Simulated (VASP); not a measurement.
# LiH21O11 in VASP: single point with PBEsol

Aim: the single point of LiH21O11 with PBEsol.

Program: VASP 6.6.1. These are calculated values, not measurements. Logs are shortened: lines on timing, memory, paths and dates and some standing lists are left out, and cuts for length are marked.

## Step 1: The cell of the first run

The cell holds a disordered packing, 33 atoms: a = 7.233 Å, b = 7.233 Å, c = 7.233 Å, α = 90.00°, β = 90.00°, γ = 90.00°.

## Step 2: Single point, PBEsol

Input file INCAR:

```
  PREC = Accurate
  ENCUT = 650
  EDIFF = 1E-6
  ISMEAR = -1
  SIGMA = 0.05
  LREAL = Auto
  LASPH = T
  NELM = 120
  ALGO = Normal
  ISIF = 2
  LWAVE = F
  LCHARG = T
  GGA = PS
  LELF = T
  LVHAR = T
  NBANDS = 67
  GGA_COMPAT = F
```

Input file KPOINTS:

```
regular mesh
0
Gamma
  1 1 1
```

Input file POSCAR:

```
LiH21O11
1.0
    7.2329760000      0.0000000000      0.0000000000
    0.0000000000      7.2329760000      0.0000000000
    0.0000000000      0.0000000000      7.2329760000
O H Li
11 21 1
Direct
    0.2603630926      0.5557325228      0.5502299468
    0.4777977972      0.5145323308      0.2099688980
    0.6524285439      0.5676086856      0.5636130965
    0.3185134307      0.0859259038      0.5209750454
    0.9425580840      0.9334470348      0.1929081474
    0.1288819429      0.4900057736      0.0799117818
    1.0982063261      0.7339855683      0.8258702918
    0.4027249641      0.9275849941      0.0668604458
    0.7632957720      0.2196744466      0.5811992187
    0.6536175428      0.1764833728      0.2476159191
    0.5740652257      1.0017591652      0.7621344243
    0.4011626749      0.5736919354      0.5524282121
    0.2309561099      0.5721711229      0.4232006300
    0.5043152362      0.6279158122      0.1397626648
    0.5778119546      0.4328785275      0.1804374852
    0.6405109045      0.5754063058      0.4343163865
    0.7159708535      0.4523172758      0.5760284563
    0.3038445033      0.2144760331      0.5554283603
    0.4116424553      0.0528827968      0.6224270618
    0.9823204169      0.8811310863      0.0734967184
    0.9841868686      0.8512816854      0.2890926225
    0.0608878005      0.3903649065      0.1432328823
    0.2721563019      0.4728205928      0.1062356629
    1.0652323470      0.6388656619      0.9049248885
    1.1584304994      0.6749918706      0.7096940457
    0.4852912549      0.9600197761     -0.0400250187
    0.2746587297      0.9116164633      0.0131342894
    0.6857343367      0.1346472047      0.6809506903
    0.8950396075      0.1893411509      0.6136201752
    0.6965597563      0.1948990291      0.3772444427
    0.7479217407      0.0875020185      0.2051299493
    0.6694892946      0.8975973375      0.7332528132
    0.4181404722      0.0636252630      0.2954247325
```

Potentials or basis: VASP PAW PBE potentials, release 64 (O, H, Li_sv).

The run is started by

```sh
$ cat potpaw_PBE.64/O/POTCAR potpaw_PBE.64/H/POTCAR potpaw_PBE.64/Li_sv/POTCAR > POTCAR
$ mpirun -np 1 vasp_gam > vasp.out
```

OUTCAR:

```text
PREC = Accurate
   ENCUT = 650
   EDIFF = 1E-6
   ISMEAR = -1
   LREAL = Auto
   LASPH = T
   NELM = 120
   ISIF = 2
   GGA = PS

 ion  position               nearest neighbor table
   1  0.260  0.556  0.550-  13 0.95  12 1.03
   2  0.478  0.515  0.210-  15 0.96  14 0.98
   3  0.652  0.568  0.564-  16 0.94  17 0.96
   4  0.319  0.086  0.521-  18 0.97  19 1.02  33 1.79
   5  0.943  0.933  0.193-  21 0.96  20 0.99
   6  0.129  0.490  0.080-  22 0.99  23 1.06
   7  0.098  0.734  0.826-  24 0.93  25 1.04
   8  0.403  0.928  0.067-  26 1.00  27 1.01  33 1.93
   9  0.763  0.220  0.581-  29 1.01  28 1.10
  10  0.654  0.176  0.248-  31 0.99  30 1.00  33 1.92
  11  0.574  0.002  0.762-  32 1.04  28 1.39
  12  0.401  0.574  0.552-   1 1.03
  13  0.231  0.572  0.423-   1 0.95
  14  0.504  0.628  0.140-   2 0.98
  15  0.578  0.433  0.180-   2 0.96
  16  0.641  0.575  0.434-   3 0.94
  17  0.716  0.452  0.576-   3 0.96
[... 8 lines left out ...]
  26  0.485  0.960  0.960-   8 1.00
  27  0.275  0.912  0.013-   8 1.01
  28  0.686  0.135  0.681-   9 1.10  11 1.39
  29  0.895  0.189  0.614-   9 1.01
  30  0.697  0.195  0.377-  10 1.00
  31  0.748  0.088  0.205-  10 0.99
  32  0.669  0.898  0.733-  11 1.04
  33  0.418  0.064  0.295-   4 1.79  10 1.92   8 1.93

  LATTYP: Found a simple cubic cell.
 ALAT       =     7.2329760000

  Lattice vectors:

 A1 = (   7.2329760000,   0.0000000000,   0.0000000000)
 A2 = (   0.0000000000,   7.2329760000,   0.0000000000)
 A3 = (   0.0000000000,   0.0000000000,   7.2329760000)

Analysis of symmetry for initial positions (statically):
=====================================================================
 Subroutine PRICEL returns:
 Original cell was already a primitive cell.

 Routine SETGRP: Setting up the symmetry group for a
 simple cubic supercell.

 Subroutine GETGRP returns: Found  1 space group operations
 (whereof  1 operations were pure point group operations)
 out of a pool of 48 trial point group operations.

The static configuration has the point symmetry C_1 .

Analysis of symmetry for dynamics (positions and initial velocities):
=====================================================================
 Subroutine PRICEL returns:
 Original cell was already a primitive cell.

[... 144 lines left out ...]
   NELM   =    120;   NELMIN=  2; NELMDL= -5     # of ELM steps
   EDIFF  = 0.1E-05   stopping-criterion for ELM
   LREAL  =      T    real-space projection
   EDIFFG = 0.1E-04   stopping-criterion for IOM
   NSW    =      0    number of steps for IOM
   IBRION =     -1    ionic relax: 0-MD 1-quasi-New 2-CG
   NFREE  =      0    steps in history (QN), initial steepest desc. (CG)
   ISIF   =      2    stress and relaxation
   ISYM   =      2    0-nonsym 1-usesym 2-fastsym
   POTIM  = 0.5000    time-step for ionic-motion
   TEBEG  =    0.0;   TEEND  =   0.0 temperature during run
   PSTRESS=    0.0 pullay stress
   NELECT =      90.0000    total number of electrons
   NUPDOWN=      -1.0000    fix difference up-down
   EMIN   =  10.00;   EMAX   =-10.00  energy-range for DOS
   EFERMI =   0.00;   METHOD = LEGACY
   ISMEAR =    -1;   SIGMA  =   0.05  broadening in eV -4-tet -1-fermi 0-gaus
   EFERMI_NEDOS =   21; number of points for ismear=-14 and -15
   IALGO  =     38    algorithm
   IMIX   =      4    mixing-type and parameters
     AMIX     =   0.40;   BMIX     =  1.00
     AMIX_MAG =   1.60;   BMIX_MAG =  1.00
  volume/ion in A,a.u.               =      11.47        77.38
  Fermi-wavevector in a.u.,A,eV,Ry     =   1.014313  1.916774 13.998093  1.028831
  Thomas-Fermi vector in A             =   2.147533
   LORBIT       =      0    0 simple, 1 ext, 2 COOP (PROOUT), +10 PAW based schemes
   GGA     = PS    functional components
   LHFCALC =     F    Hartree Fock is set to
   AEXX    =    0.0000 exact exchange contribution
   IVDW    =     0    specifies the selected vdW correction
   LEPSILON=     F    determine dielectric tensor
   LRPA    =     F    only Hartree local field effects (RPA)
 non-spin polarized calculation
  energy-cutoff  :      650.00
  volume of cell :      378.40
 maximum number of plane-waves:      7122
   NGX = 31   NGY = 31   NGZ = 31

 number of electron      90.0000005 magnetization

 Free energy of the ion-electron system (eV)
  ---------------------------------------------------
  ext. energy  EPLUGINS =         0.00000000
  ---------------------------------------------------
  free energy    TOTEN  =      -161.91867588 eV

  energy without entropy =     -161.91867588  energy(sigma->0) =     -161.91867588

 E-fermi :  -1.9144     XC(G=0):  -6.3357

 val. band max:       -3.1898162446   @ k =   0.0000   0.0000   0.0000
 cond. band min:       0.5258795695   @ k =   0.0000   0.0000   0.0000
 fundamental gap:      3.7156958141
 Fermi energy:        -1.9143755356

 k-point     1 :       0.0000    0.0000    0.0000
  band No.  band energies     occupation
      1     -45.3783      2.00000
      2     -23.4694      2.00000
      3     -22.8997      2.00000
      4     -22.5682      2.00000
      5     -22.3436      2.00000
      6     -22.2365      2.00000
[... 49 lines left out ...]
     56       5.5524      0.00000
     57       5.7106      0.00000
 [bands above 57 left out]

------------------------ aborting loop because EDIFF is reached ----------------------------------------

  FORCE on cell =-STRESS in cart. coord.  units (eV):
  Direction    XX          YY          ZZ          XY          YZ          ZX
  --------------------------------------------------------------------------------------
  -------------------------------------------------------------------------------------
  Total       -5.9466559      2.4772718      4.5491960      0.7847461     -3.2588251     -0.4185323
  in kB      -25.1786428     10.4889781     19.2616800      3.3226813    -13.7981403     -1.7721011
  external PRESSURE =       1.5240051 kB  Pullay stress =       0.0000000 kB

 VOLUME and BASIS-vectors are now :
 -----------------------------------------------------------------------------
  energy-cutoff  :      650.00
  volume of cell :      378.40
      direct lattice vectors                 reciprocal lattice vectors
     7.232976000  0.000000000  0.000000000     0.138255678  0.000000000  0.000000000
     0.000000000  7.232976000  0.000000000     0.000000000  0.138255678  0.000000000
     0.000000000  0.000000000  7.232976000     0.000000000  0.000000000  0.138255678

 POSITION                                       TOTAL-FORCE (eV/Angst)
 -----------------------------------------------------------------------------------
      1.88320      4.01960      3.97980         1.517998     -0.105712      1.093465
      3.45590      3.72160      1.51870        -0.628397      1.257330     -0.214980
      4.71900      4.10550      4.07660        -0.824349      1.781045      1.390434
      2.30380      0.62150      3.76820        -0.016692      0.309787      0.572465
      6.81750      6.75160      1.39530        -0.111554      0.429425     -0.728109
      0.93220      3.54420      0.57800         1.401017     -0.791199      0.971166
[... 25 lines left out ...]
      4.84240      6.49230      5.30360        -2.007071      1.434679      0.429504
      3.02440      0.46020      2.13680         0.322188     -0.229221     -0.869574
 -----------------------------------------------------------------------------------
    total drift:                               -0.003602      0.004092      0.000115

  FREE ENERGIE OF THE ION-ELECTRON SYSTEM (eV)
  ---------------------------------------------------
  free  energy   TOTEN  =      -161.9186758767 eV

  energy  without entropy=     -161.9186758766  energy(sigma->0) =     -161.91867588
```

It took 79 s on 1 thread of Intel Xeon 8481C, shared host; peak memory 0.47 GiB.

What came out:

```yaml
Free_energy: -161.9187 eV
Pressure: 0.2 GPa
Largest_force: 4.005 eV/Å
Band_gap_on_the_k_mesh: 3.72 eV
```

Forces in eV/Å, atoms in the order of the input:
```
O    1.518 -0.106  1.093
O   -0.628  1.257 -0.215
O   -0.824  1.781  1.390
O   -0.017  0.310  0.572
O   -0.112  0.429 -0.728
O    1.401 -0.791  0.971
O    0.913  2.763 -2.752
O   -1.756 -0.374  0.819
O    1.816 -0.109  0.769
O   -0.258  0.119 -0.514
O    1.992 -1.267 -0.283
H   -0.862 -0.331  0.375
H   -0.406  0.118 -1.350
H   -0.316  0.355 -0.016
H    0.886 -1.535 -0.233
H   -0.340  0.422 -2.076
H    0.737 -1.966  0.740
H   -0.530  0.766 -0.170
H    0.503 -1.047  0.190
H   -0.080 -0.102  0.112
H    0.165 -0.353  0.303
H    0.467  0.243 -0.275
H   -2.049  0.185 -0.087
H   -0.431 -2.601  1.786
H   -0.507  0.470  1.145
H    0.278  0.228 -1.110
H    1.380 -0.262  0.032
H   -0.595 -0.251 -0.104
H   -1.167  0.389 -0.513
H    0.361  0.242  0.922
H    0.145 -0.190 -0.354
H   -2.007  1.435  0.430
Li   0.322 -0.229 -0.870
```

Stress tensor (GPa, compression positive):
```
-2.52  0.33 -0.18
 0.33  1.05 -1.38
-0.18 -1.38  1.93
```

Caveat: the k points lie up to 0.87 Å⁻¹ apart; the PAW data sets were made with another functional, which shifts forces and pressure a little.
